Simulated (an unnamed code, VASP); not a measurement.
**FeO: VASP beside the unnamed code**

INCAR

```
SYSTEM = FeO
PREC = Accurate
ENCUT = 520
EDIFF = 1E-6
ISMEAR = -1
SIGMA = 0.05
LREAL = .False.
LASPH = .True.
NELM = 150
ALGO = Normal
ISIF = 2
LWAVE = .False.
LCHARG = .False.
ISPIN = 2
MAGMOM = 3 0
LORBIT = 11
LMAXMIX = 4
GGA = RE
NBANDS = 18
```

Contents of KPOINTS:

```
regular mesh
0
Gamma
  11 11 11
  0 0 0
```

The input POSCAR:

```
FeO
1.0
    0.0000000000      2.1976734774      2.1976734774
    2.1976734774      0.0000000000      2.1976734774
    2.1976734774      2.1976734774      0.0000000000
Fe O
1 1
Direct
    0.0000000000      0.0000000000      0.0000000000
    0.5000000000      0.5000000000      0.5000000000
```

Contents of input.yaml:

```yaml
crystal:
  lattice:
    - [0.0, 2.1976734774, 2.1976734774]
    - [2.1976734774, 0.0, 2.1976734774]
    - [2.1976734774, 2.1976734774, 0.0]
  atoms:
    - { symbol: Fe, position: [0.0, 0.0, 0.0], spin: 3.0 }
    - { symbol: O, position: [0.5, 0.5, 0.5] }
hamiltonian:
  xc: revpbe
  pseudopotentials: { kind: paw }
magnetization:
  spin_polarized: true
kpoints:
  mp_grid: { grid: [11, 11, 11] }
scf:
  occupations: { method: fermi_dirac, width: 0.05 }
output:
  forces: true
  stress: true
  eigenvalues: true
```

Alike in both runs: task single point; functional revPBE; k mesh 11 × 11 × 11; occupations fermi-dirac, width 0.05 eV; collinear spin.

|  | VASP | unnamed code |
| --- | --- | --- |
| version | VASP 6.6.1 | unnamed code |
| potentials or method | VASP PAW PBE potentials, release 64 (Fe, O) | unnamed-code PAW |
| plane-wave cutoff (eV) | 520 | 420 |
| valence electrons in the cell | 14 | 22 |

|  | VASP | unnamed code | unnamed code less VASP |
| --- | --- | --- | --- |
| gap on the k mesh at the Fermi level (eV) | none | none | - |
| pressure (GPa) | -5.9 | -5.8 | +0.07 |
| net moment per atom (μB) | 2.00 | 2.00 | 0.000 |
| size of the moment on the site where the two differ most (μB) | 3.63 | 3.48 | -0.150 |

VASP's potentials were made for PBE, not for revPBE. Site moments also hang on the region over which each program counts them. A gap of «none» marks a metal or a gap that the smearing closes. With one functional, cell and mesh, what is left measures potentials, basis and numerics. VASP's potentials hold 14 valence electrons a cell and the unnamed code's 22, so a difference there can come from the potentials and not from the codes.

Time and hardware:

- unnamed code: 1.8 s of wall time on 2 threads of an Arm Neoverse V2, started by `dft run input.yaml --threads 2 --pin off --max-ram 5120MiB --backend cpu --events-out ev --progress --plain --runs-dir out`.

Each time is that of a single run on a host shared with other jobs, which can slow it. A time includes anything else that the run computed. The unnamed code was a development build. These times show the scale of the cost.
